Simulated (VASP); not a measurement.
Set up this calculation in VASP 6.6.1, as the native input.

| Property | Result |
| --- | --- |
| Task | single point |
| Functional | PBE |
| Potentials or basis | VASP PAW PBE potentials, release 64 (Al, H) |
| Cutoff | 520 eV |
| k mesh | 6 × 6 × 6 |
| Occupations | gaussian, width 0.1 eV |
| Spin | no spin polarisation |
| Dipole correction | no |
| Further INCAR settings | ALGO = Normal; EDIFF = 1e-07; NBANDS = 11 |

The structure of AlH3 lies in POSCAR:

```
AlH3
1.0
    2.0353322100     -3.0136778900      0.0000000000
    2.0353322100      3.0136778900      0.0000000000
    0.0000000000      0.0000000000      3.4168242300
Al H
1 3
Direct
    0.0000000000      0.0000000000      0.5000000000
    0.7196844700      0.7196844700      0.0000000000
    0.2803155300      0.2803155300      0.0000000000
    0.5000000000      0.5000000000      0.5000000000
```

These files were run (other wordings do the same):

INCAR

```
ALGO = Normal
EDIFF = 1E-7
ENCUT = 520
GGA = PE
ISIF = 2
ISMEAR = 0
LASPH = T
LCHARG = F
LREAL = F
LWAVE = F
NBANDS = 11
NELM = 80
PREC = Accurate
SIGMA = 0.1
```

KPOINTS

```
k-points
0
Gamma
  6 6 6
```

Potentials or basis: VASP PAW PBE potentials, release 64 (Al, H).

Run with:

```bash
$ cat potpaw_PBE.64/Al/POTCAR potpaw_PBE.64/H/POTCAR > POTCAR
$ mpirun -np 1 vasp_std > vasp.out
```

Results of the run:

```
Pressure               : -11.2 GPa
Largest force          : 0.568 eV/Å
Band gap on the k mesh : zero (band 3 reaches 3.87 eV, above the bottom of band 4 at -0.56 eV)
```

It took 27 s on 1 thread of Intel Xeon 8259CL (shared host), peak memory 0.16 GiB.
